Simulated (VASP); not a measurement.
Here is a VASP 6.6.1 calculation.

INCAR

```
SYSTEM = Ba6As
PREC = Accurate
ENCUT = 520
EDIFF = 1E-7
ISMEAR = 0
SIGMA = 0.1
LREAL = .False.
LASPH = .True.
NELM = 100
ALGO = Fast
ISIF = 2
LWAVE = .False.
LCHARG = .True.
GGA = PE
LELF = .True.
LVHAR = .True.
NBANDS = 42
```

Contents of KPOINTS:

```
Automatic mesh
0
Gamma
  6 6 6
  0 0 0
```

File POSCAR:

```
Ba6As
1.0
   -4.9422801790      4.9422801790      4.9422801790
    4.9422801790     -4.9422801790      4.9422801790
    4.9422801790      4.9422801790     -4.9422801790
Ba As
6 1
Direct
    0.0000000000      0.3131070461      0.3131070461
    0.0000000000      0.6868929539      0.6868929539
    0.3131070461      0.0000000000      0.3131070461
    0.6868929539      0.0000000000      0.6868929539
    0.3131070461      0.3131070461      0.0000000000
    0.6868929539      0.6868929539      0.0000000000
    0.0000000000      0.0000000000      0.0000000000
```

Potentials or basis: VASP PAW PBE potentials, release 64 (Ba_sv, As).

Command:

```console
$ cat potpaw_PBE.64/Ba_sv/POTCAR potpaw_PBE.64/As/POTCAR > POTCAR
$ mpirun -np 1 vasp_std > vasp.out
```

Question: Estimate the band gap on the k mesh.

Answer: Zero (an odd number of electrons rules out a gap without spin polarisation).

Question: What does it give for the largest force?

Answer: 0.077 eV/Å.

Forces in eV/Å, atoms in the order of the input:
```
Ba   0.077  0.000  0.000
Ba  -0.077  0.000  0.000
Ba   0.000  0.077  0.000
Ba   0.000 -0.077  0.000
Ba   0.000  0.000  0.077
Ba   0.000  0.000 -0.077
As   0.000  0.000  0.000
```

Caveat: spin-orbit coupling is left out, which moves the levels of the heavy elements.

Cost: the PBE single point behind this (7 atoms in its input) needed 15 min of wall time on one MPI rank of Intel Xeon Platinum 8488C (Sapphire Rapids). The host was shared with other jobs, which can slow a run.
